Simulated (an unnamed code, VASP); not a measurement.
# Te2Mo in VASP and in the unnamed code

```
Te Mo
1.0
     3.01755    0.00000    0.00000
    -1.50877    2.61327    0.00000
     0.00000    0.00000   14.73129
Te Mo
2 1
Direct
  0.33333 0.66667 0.89683
  0.33333 0.66667 0.10317
  0.00000 0.00000 0.00000
```

Change from the starting cell: species swapped into the Te2W type (P-6m2, No. 187).

Alike in both runs: task relaxation of cell and atoms; functional PBE; k mesh 6 × 6 × 2; occupations gaussian, width 0.1 eV; no spin polarisation.

|  | VASP | unnamed code |
| --- | --- | --- |
| version | VASP 6.6.1 | unnamed code |
| potentials or method | VASP PAW PBE potentials, release 64 (Te, Mo_sv), cutoff 600 eV | scalar-relativistic, plane waves, PAW |
| valence electrons in the cell | 26 | 46 |

The unnamed code gave:

| Property | Result |
| --- | --- |
| gap on the k mesh at the Fermi level, each at its own relaxed structure (eV) | 1.10 |
| relaxed volume (Å³/atom) | 55.32 |
| relaxed cell length with the largest relative difference (Å) | 15.240 |

Question: Which values does VASP return?

Answer: gap on the k mesh at the Fermi level, each at its own relaxed structure (eV): 1.09; relaxed volume (Å³/atom): 54.79; relaxed cell length with the largest relative difference (Å): 15.062.

VASP's potentials hold 26 valence electrons a cell and the unnamed code's 46, so a difference there can come from the potentials and not from the codes.

Spin-orbit coupling is off throughout. Noted on VASP's run: the volume moved by over 15 %.

Cost of the runs:

|  | VASP | unnamed code |
| --- | --- | --- |
| wall time | not given | 127 s |
| run on | 1 core | 1 thread |
| processor | Intel Xeon 6975P-C (Granite Rapids) | AMD EPYC (Zen 3) |
| launch command | `mpirun -np 1 vasp_std > vasp.out` | `dft run input.yaml --threads 1 --pin off --max-ram 2560MiB --backend cpu --events-out ev --progress --plain --runs-dir out` |

Each time is that of a single run on a shared host, so it is rough. The unnamed code's time covers its whole relaxation, of 9 steps. The unnamed code was a development build. These times show the scale of the cost.
